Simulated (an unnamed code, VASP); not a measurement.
One calculation of AlNi, two programs

```
CELL_PARAMETERS angstrom
1.81794 -1.81791 0.00000
2.19235 2.19233 0.00000
0.00000 0.00000 2.90044
ATOMIC_POSITIONS crystal
Al 0.00000 0.00000 0.00000
Ni 0.50000 0.50000 0.50000
```

Change from the starting cell: normal strain along x -0.1100, normal strain along y +0.0733.

Alike in both runs: task single point; functional PBE; k mesh 16 × 16 × 16; occupations gaussian, width 0.15 eV; no spin polarisation.

|  | VASP | unnamed code |
| --- | --- | --- |
| version | VASP 6.6.1 | unnamed code |
| potentials or method | VASP PAW PBE potentials, release 64 (Al, Ni) | scalar-relativistic, plane waves, PAW |
| plane-wave cutoff (eV) | 520 | 520 |
| valence electrons in the cell | 13 | 21 |

|  | VASP | unnamed code | unnamed code less VASP |
| --- | --- | --- | --- |
| gap on the k mesh at the Fermi level (eV) | none | none | - |
| pressure (GPa) | 10.0 | 10.1 | +0.11 |
| traceless stress, the component that is largest in VASP (GPa) | -10.51 | -10.38 | +0.131 |

A gap of «none» marks a metal or a gap that the smearing closes. VASP's potentials hold 13 valence electrons a cell and the unnamed code's 21, so a difference there can come from the potentials and not from the codes. The unnamed code's warnings: near symmetry operations not taken.

Run times:

- unnamed code: 26 s of wall time on 2 threads of an Arm Neoverse N1, started by `dft run input.yaml --threads 2 --pin off --max-ram 4096MiB --backend cpu --events-out ev --progress --plain --runs-dir out`.

Each time is that of a single run on a host shared with other jobs, which can slow it. A run may also have computed things that aren't shown. The unnamed code was a development build.
